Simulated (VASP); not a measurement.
# LiTaH6 (C2) in VASP: relaxation of cell and atoms with PBE

Aim: the relaxation of cell and atoms of LiTaH6 with PBE.

Program: VASP 6.6.1. These are calculated values, not measurements. Logs are shortened: lines on timing, memory, paths and dates and some standing lists are left out, and cuts for length are marked.

## (1) The cell of the first run

Symmetry: C2, No. 5, monoclinic system. Conventional cell: a = 5.905 Å, b = 3.322 Å, c = 5.879 Å, α = 90.00°, β = 110.63°, γ = 90.00°. Within 2.6 Å of Li (site symmetry 2) lie 10 H at 1.98 to 2.31 Å. Within 2.4 Å of Ta (site symmetry 2) lie 10 H at 1.77 to 2.25 Å. Within 2.7 Å of H (site symmetry 1) lie 1 Ta at 1.89 Å and 10 H at 1.94 to 2.67 Å and 3 Li at 2.02 to 2.23 Å. Within 2.5 Å of H (site symmetry 1) lie 2 Ta at 1.77 to 2.25 Å and 8 H at 1.81 to 2.49 Å and 1 Li at 2.31 Å. H (site symmetry 1) has 8 H at 1.81 to 2.38 Å and 2 Ta at 1.89 to 1.94 Å and 1 Li at 1.98 Å within 2.4 Å.

## (2) Relaxation of cell and atoms, PBE

INCAR reads:

```
SYSTEM = LiTaH6
  ALGO = Normal
  EDIFF = 1E-6
  EDIFFG = -0.01
  ENCUT = 600
  GGA = PE
  IBRION = 2
  ISIF = 3
  ISMEAR = 0
  LASPH = .TRUE.
  LCHARG = .FALSE.
  LREAL = .FALSE.
  LWAVE = .FALSE.
  NELM = 100
  NSW = 100
  PREC = Accurate
  SIGMA = 0.02
```

KPOINTS reads:

```
k-points
0
G
  12 12 8
  0 0 0
```

POSCAR reads:

```
LiTaH6
1.0
    2.9522548090     -1.6610638616      0.0000000000
    2.9522548090      1.6610638616      0.0000000000
   -2.0710236770      0.0000000000      5.5025006089
Li Ta H
1 1 6
Direct
    0.6483550333      0.3516449667      0.0000000000
    0.0958384544      0.9041615456      0.5000000000
    0.2732417337      0.9223982031      0.8397159773
    0.8305192967      0.4626833836      0.6838677054
    0.0776017969      0.7267582663      0.1602840227
    0.5373166164      0.1694807033      0.3161322946
    0.9288336158      0.4030050818      0.3491948248
    0.5969949182      0.0711663842      0.6508051752
```

Potentials or basis: VASP PAW PBE potentials, release 64 (Li_sv, Ta_pv, H).

The run is started by

```
> cat potpaw_PBE.64/Li_sv/POTCAR potpaw_PBE.64/Ta_pv/POTCAR potpaw_PBE.64/H/POTCAR > POTCAR
> mpirun -np 1 vasp_std > vasp.out
```

OUTCAR:

```text
SYSTEM = LiTaH6
   EDIFF = 1E-6
   EDIFFG = -0.01
   ENCUT = 600
   GGA = PE
   IBRION = 2
   ISIF = 3
   ISMEAR = 0
   LASPH = .TRUE.
   LREAL = .FALSE.
   NELM = 100
   NSW = 100
   PREC = Accurate

 ion  position               nearest neighbor table
   1  0.648  0.352  0.000-
   2  0.096  0.904  0.500-   4 1.77   6 1.77   5 1.89   3 1.89   8 1.89   7 1.89   7 1.94   8 1.94

   3  0.273  0.922  0.840-   2 1.89
   4  0.831  0.463  0.684-   2 1.77
   5  0.078  0.727  0.160-   2 1.89
   6  0.537  0.169  0.316-   2 1.77
   7  0.929  0.403  0.349-   2 1.89   2 1.94
   8  0.597  0.071  0.651-   2 1.89   2 1.94

  LATTYP: Found a base centered monoclinic cell.
 ALAT       =     5.9045096180
 B/A-ratio  =     0.5626424442
 C/A-ratio  =     0.9957374112
 COS(beta)  =    -0.3522543826

  Lattice vectors:

 A1 = (   2.9522548090,  -1.6610638616,   0.0000000000)
 A2 = (   2.9522548090,   1.6610638616,   0.0000000000)
 A3 = (  -2.0710236770,   0.0000000000,   5.5025006089)

Analysis of symmetry for initial positions (statically):
=====================================================================
 Subroutine PRICEL returns:
 Original cell was already a primitive cell.

 Routine SETGRP: Setting up the symmetry group for a
 base centered monoclinic supercell.

 Subroutine GETGRP returns: Found  2 space group operations
 (whereof  2 operations were pure point group operations)
 out of a pool of  4 trial point group operations.

The static configuration has the point symmetry C_2 .

Analysis of symmetry for dynamics (positions and initial velocities):
=====================================================================
 Subroutine PRICEL returns:
 Original cell was already a primitive cell.

 Routine SETGRP: Setting up the symmetry group for a
 base centered monoclinic supercell.

 Subroutine GETGRP returns: Found  2 space group operations
 (whereof  2 operations were pure point group operations)
 out of a pool of  4 trial point group operations.

The dynamic configuration has the point symmetry C_2 .

 Subroutine INISYM returns: Found  2 space group operations
 (whereof  2 operations are pure point group operations),
 and found     1 'primitive' translations

----------------------------------------------------------------------------------------

                                     Primitive cell

  volume of cell :      53.9672

  direct lattice vectors                    reciprocal lattice vectors
     2.952254809 -1.661063862  0.000000000     0.169362075 -0.301011907  0.063744267
     2.952254809  1.661063862  0.000000000     0.169362075  0.301011907  0.063744267
    -2.071023677  0.000000000  5.502500609     0.000000000  0.000000000  0.181735555

  length of vectors
     3.387468319  3.387468319  5.879341121     0.351219322  0.351219322  0.181735555

  position of ions in fractional coordinates (direct lattice)
     0.648355033  0.351644967  0.000000000
     0.095838454  0.904161546  0.500000000
     0.273241734  0.922398203  0.839715977
     0.830519297  0.462683384  0.683867705
     0.077601797  0.726758266  0.160284023
     0.537316616  0.169480703  0.316132295
     0.928833616  0.403005082  0.349194825
     0.596994918  0.071166384  0.650805175

  ion indices of the primitive-cell ions
   primitive index   ion index
                 1           1
                 2           2
                 3           3
                 4           4
                 5           5
                 6           6
                 7           7
                 8           8

----------------------------------------------------------------------------------------

 KPOINTS: k-points

Automatic generation of k-mesh.
 Grid dimensions read from file:
 generate k-points for:   12   12    8

 Generating k-lattice:

  Cartesian coordinates                     Fractional coordinates (reciprocal lattice)
     0.014113506 -0.025084326  0.005312022     0.083333333 -0.000000000 -0.000000000
     0.014113506  0.025084326  0.005312022    -0.000000000  0.083333333 -0.000000000
     0.000000000  0.000000000  0.022716944     0.000000000  0.000000000  0.125000000

  Length of vectors
     0.029268277  0.029268277  0.022716944

  Shift w.r.t. Gamma in fractional coordinates (k-lattice)
     0.000000000  0.000000000  0.000000000

 Subroutine IBZKPT returns following result:
 ===========================================

 Found    320 irreducible k-points:

 Following reciprocal coordinates:
            Coordinates               Weight
  0.000000  0.000000  0.000000      1.000000
  0.083333  0.000000  0.000000      4.000000
  0.166667  0.000000  0.000000      4.000000
  0.250000  0.000000  0.000000      4.000000
  0.333333 -0.000000  0.000000      4.000000
  0.416667 -0.000000  0.000000      4.000000
[... 16 lines left out ...]
  0.500000  0.166667  0.000000      4.000000
 -0.416667  0.166667 -0.000000      4.000000
 [... further k-points ...]
   k-points           NKPTS =    320   k-points in BZ     NKDIM =    320   number of bands    NBANDS=     15
   number of dos      NEDOS =    301   number of ions     NIONS =      8
   total plane-waves  NPLWV =  37632
   dimension x,y,z NGX =    28 NGY =   28 NGZ =   48
   dimension x,y,z NGXF=    56 NGYF=   56 NGZF=   96
   ions per type =               1   1   6
   NGX,Y,Z   is equivalent  to a cutoff of  13.74, 13.74, 13.57 a.u.
   NGXF,Y,Z  is equivalent  to a cutoff of  27.48, 27.48, 27.15 a.u.
 SYSTEM =  LiTaH6
   PREC   = accura    normal or accurate (medium, high low for compatibility)
   ISTART =      0    job   : 0-new  1-cont  2-samecut
   ICHARG =      2    charge: 1-file 2-atom 10-const
   ISPIN  =      1    spin polarized calculation?
   LNONCOLLINEAR =      F non collinear calculations
   LSORBIT =      F    spin-orbit coupling
   LASPH  =      T    aspherical Exc in radial PAW
   ENCUT  =  600.0 eV  44.10 Ry    6.64 a.u.   6.77  6.77 11.74*2*pi/ulx,y,z
   NELM   =    100;   NELMIN=  2; NELMDL= -5     # of ELM steps
   EDIFF  = 0.1E-05   stopping-criterion for ELM
   LREAL  =      F    real-space projection
   EDIFFG = -.1E-01   stopping-criterion for IOM
   NSW    =    100    number of steps for IOM
   IBRION =      2    ionic relax: 0-MD 1-quasi-New 2-CG
   NFREE  =      1    steps in history (QN), initial steepest desc. (CG)
   ISIF   =      3    stress and relaxation
   ISYM   =      2    0-nonsym 1-usesym 2-fastsym
   POTIM  = 0.5000    time-step for ionic-motion
   TEBEG  =    0.0;   TEEND  =   0.0 temperature during run
   PSTRESS=    0.0 pullay stress
   NELECT =      20.0000    total number of electrons
   NUPDOWN=      -1.0000    fix difference up-down
   EMIN   =  10.00;   EMAX   =-10.00  energy-range for DOS
   EFERMI =   0.00;   METHOD = LEGACY
   ISMEAR =     0;   SIGMA  =   0.02  broadening in eV -4-tet -1-fermi 0-gaus
   EFERMI_NEDOS =   21; number of points for ismear=-14 and -15
   IALGO  =     38    algorithm
   IMIX   =      4    mixing-type and parameters
     AMIX     =   0.40;   BMIX     =  1.00
     AMIX_MAG =   1.60;   BMIX_MAG =  1.00
  volume/ion in A,a.u.               =       6.75        45.52
  Fermi-wavevector in a.u.,A,eV,Ry     =   1.175912  2.222151 18.813708  1.382769
  Thomas-Fermi vector in A             =   2.312284
   LORBIT       =      0    0 simple, 1 ext, 2 COOP (PROOUT), +10 PAW based schemes
   GGA     = PE    functional components
   LHFCALC =     F    Hartree Fock is set to
   AEXX    =    0.0000 exact exchange contribution
   IVDW    =     0    specifies the selected vdW correction
   LEPSILON=     F    determine dielectric tensor
   LRPA    =     F    only Hartree local field effects (RPA)
 conjugate gradient relaxation of ions
 non-spin polarized calculation
 Gauss-broadening in eV      SIGMA  =   0.02
  energy-cutoff  :      600.00
  volume of cell :       53.97
 maximum number of plane-waves:      1820
   NGX = 13   NGY = 13   NGZ = 23

--------------------------------------- Ionic step        1  -------------------------------------------

 number of electron      20.0000004 magnetization

 Free energy of the ion-electron system (eV)
  ---------------------------------------------------
  ext. energy  EPLUGINS =         0.00000000
  ---------------------------------------------------
  free energy    TOTEN  =       -34.38460081 eV

  energy without entropy =      -34.38460081  energy(sigma->0) =      -34.38460081

------------------------ aborting loop because EDIFF is reached ----------------------------------------

  FORCE on cell =-STRESS in cart. coord.  units (eV):
  Direction    XX          YY          ZZ          XY          YZ          ZX
  --------------------------------------------------------------------------------------
  -------------------------------------------------------------------------------------
  Total       -0.0207077     -0.0070160      0.0085301      0.0000000      0.0000000     -0.0121794
  in kB       -0.6147686     -0.2082895      0.2532401      0.0000000      0.0000000     -0.3615807
  external PRESSURE =      -0.1899393 kB  Pullay stress =       0.0000000 kB
[... 69 lines left out ...]
  energy  without entropy=      -34.3846587418  energy(sigma->0) =      -34.38465874

--------------------------------------- Ionic step        3  -------------------------------------------

 number of electron      20.0000004 magnetization

 Free energy of the ion-electron system (eV)
  ---------------------------------------------------
  ext. energy  EPLUGINS =         0.00000000
  ---------------------------------------------------
  free energy    TOTEN  =       -34.38466162 eV

  energy without entropy =      -34.38466162  energy(sigma->0) =      -34.38466162

 E-fermi :   2.7426     XC(G=0): -10.1165

 val. band max:        2.5720943754   @ k =   0.0000   0.0000   0.0000
 cond. band min:       3.0507591753   @ k =   0.2500   0.1667   0.1250
 fundamental gap:      0.4786647999
 Fermi energy:         2.7426339907

 k-point     1 :       0.0000    0.0000    0.0000
  band No.  band energies     occupation
      1     -43.3625      2.00000
      2     -32.1605      2.00000
      3     -31.9688      2.00000
      4     -31.9623      2.00000
      5      -8.1633      2.00000
      6      -3.7992      2.00000
      7      -2.6062      2.00000
      8       0.1922      2.00000
      9       0.3315      2.00000
     10       2.5721      2.00000
     11       3.9724      0.00000
     12       5.9615      0.00000
     13       6.1535      0.00000
     14       6.8893      0.00000
     15       9.0710      0.00000
[... 397 lines left out ...]
 k-point    24 :      -0.4167    0.1667   -0.0000
  band No.  band energies     occupation
      1     -43.3578      2.00000
      2     -32.3301      2.00000
      3     -32.1806      2.00000
      4     -31.9101      2.00000
      5      -4.2358      2.00000
      6      -3.6641      2.00000
      7      -2.6649      2.00000
      8      -1.8230      2.00000
      9      -0.2045      2.00000
     10       0.5530      2.00000
     11       4.4621      0.00000
     12       5.7456      0.00000
     13       6.2586      0.00000
     14       6.8688      0.00000
     15       8.3886      0.00000

 [... further k-points ...]

------------------------ aborting loop because EDIFF is reached ----------------------------------------

  FORCE on cell =-STRESS in cart. coord.  units (eV):
  Direction    XX          YY          ZZ          XY          YZ          ZX
  --------------------------------------------------------------------------------------
  -------------------------------------------------------------------------------------
  Total       -0.0245520     -0.0518361     -0.0078900      0.0000000      0.0000000     -0.0047184
  in kB       -0.7289677     -1.5390563     -0.2342614      0.0000000      0.0000000     -0.1400919
  external PRESSURE =      -0.8340951 kB  Pullay stress =       0.0000000 kB
[... 23 lines left out ...]
  FREE ENERGIE OF THE ION-ELECTRON SYSTEM (eV)
  ---------------------------------------------------
  free  energy   TOTEN  =       -34.3846616215 eV

  energy  without entropy=      -34.3846616215  energy(sigma->0) =      -34.38466162

 reached required accuracy - stopping structural energy minimisation
```

It took 8.5 min on 1 thread of Oxide Virtual Turin-like, shared host; peak memory 0.42 GiB.

What came out:

```
Free energy                  : -34.3847 eV
Energy gained by relaxing    : 0.0 meV/atom
Ionic steps                  : 3
Pressure after relaxing      : -0.1 GPa
Largest force after relaxing : 0.009 eV/Å
Band gap on the k mesh       : 0.48 eV (least direct gap 0.99 eV)
```

Forces in eV/Å, atoms in the order of the input:
```
Li   0.000 -0.001  0.000
Ta   0.000  0.009  0.000
H   -0.003 -0.004  0.007
H   -0.001 -0.003 -0.001
H    0.003 -0.004 -0.007
H    0.001 -0.003  0.001
H    0.001  0.003 -0.008
H   -0.001  0.003  0.008
```

Final structure:
```cif
data_structure
_symmetry_space_group_name_H-M 'P 1'
_symmetry_Int_Tables_number 1
_cell_length_a 3.3872
_cell_length_b 3.3872
_cell_length_c 5.8797
_cell_angle_alpha 107.881
_cell_angle_beta 107.881
_cell_angle_gamma 58.731
_cell_volume 53.96
loop_
_atom_site_label
_atom_site_type_symbol
_atom_site_fract_x
_atom_site_fract_y
_atom_site_fract_z
_atom_site_occupancy
Li1 Li 0.64837 0.35163 0.00000 1
Ta1 Ta 0.09635 0.90365 0.50000 1
H1 H 0.27324 0.92237 0.83977 1
H2 H 0.83039 0.46290 0.68393 1
H3 H 0.07763 0.72676 0.16023 1
H4 H 0.53710 0.16961 0.31607 1
H5 H 0.92875 0.40312 0.34911 1
H6 H 0.59688 0.07125 0.65089 1
```

Levels at points of the mesh, in eV from the valence-band top:
| k point | band 6 | band 7 | band 8 | band 9 | band 10 | band 11 | band 12 | band 13 | band 14 | band 15 |
| --- | --- | --- | --- | --- | --- | --- | --- | --- | --- | --- |
| (0.00, 0.00, 0.00) | -6.37 | -5.18 | -2.38 | -2.24 | 0.00 | 1.40 | 3.39 | 3.58 | 4.32 | 6.50 |
| (0.50, 0.00, 0.00) | -6.42 | -5.37 | -4.38 | -2.34 | -1.07 | 2.01 | 3.00 | 3.61 | 4.32 | 5.82 |
| (0.50, 0.50, 0.00) | -5.81 | -5.51 | -4.48 | -3.55 | -1.18 | 2.88 | 3.32 | 3.63 | 3.84 | 5.45 |
| (0.00, 0.00, 0.50) | -7.34 | -3.82 | -2.71 | -2.22 | -0.86 | 1.40 | 2.53 | 4.38 | 6.16 | 6.71 |
| (0.50, 0.00, 0.50) | -6.44 | -5.43 | -3.79 | -3.72 | -0.89 | 2.10 | 3.09 | 4.06 | 4.33 | 5.58 |
| (0.50, 0.50, 0.50) | -5.71 | -5.54 | -3.89 | -3.40 | -1.43 | 2.92 | 3.19 | 3.67 | 4.08 | 4.81 |

Caveat: the cutoff is under 1.25 times the usual one of these potentials, so pressure, stress and relaxed cells hold a basis-set (Pulay) error; spin-orbit coupling is left out, which moves the levels of the heavy elements.
